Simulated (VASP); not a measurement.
Wanted: the native input for a VASP 6.6.1 run.

* Task: single point
* Functional: LDA
* Potentials or basis: VASP PAW LDA potentials, release 64 (Mg, S)
* Cutoff: 600 eV
* k mesh: 2 × 2 × 2
* Occupations: gaussian, width 0.01 eV
* Spin: no spin polarisation
* Dipole correction: no
* Further INCAR settings: ALGO = Normal; EDIFF = 1e-06; NBANDS = 16

The structure of MgS lies in POSCAR:

```
MgS
1.0
    4.0346219153      0.0000000000      0.0000000000
   -2.0173109577      3.4940850733      0.0000000000
    0.0000000000      0.0000000000      6.4322940000
Mg S
2 2
Direct
    0.6666666667      0.3333333333      0.4957550000
    0.3333333333      0.6666666667      0.9957550000
    0.3333333333      0.6666666667      0.3792440000
    0.6666666667      0.3333333333      0.8792440000
```

These files were run (other wordings do the same):

INCAR

```
  ALGO = Normal
  EDIFF = 1E-6
  ENCUT = 600
  GGA = CA
  GGA_COMPAT = F
  ISIF = 2
  ISMEAR = 0
  LASPH = T
  LCHARG = F
  LREAL = F
  LWAVE = F
  NBANDS = 16
  NELM = 120
  PREC = Accurate
  SIGMA = 0.01
```

KPOINTS

```
k-points
0
Gamma
  2 2 2
```

Potentials or basis: VASP PAW LDA potentials, release 64 (Mg, S).

Launch:

```console
$ cat potpaw_LDA.64/Mg/POTCAR potpaw_LDA.64/S/POTCAR > POTCAR
$ mpirun -np 1 vasp_std > vasp.out
```

Results of the run:

```json
{
  "Pressure": "-1.1 GPa",
  "Band gap on the k mesh": "3.09 eV"
}
```

Caveat: the k points lie up to 0.90 Å⁻¹ apart.

Wall time 6.9 s on 1 thread of Intel Xeon 8481C, on a shared host, peak memory 0.18 GiB.
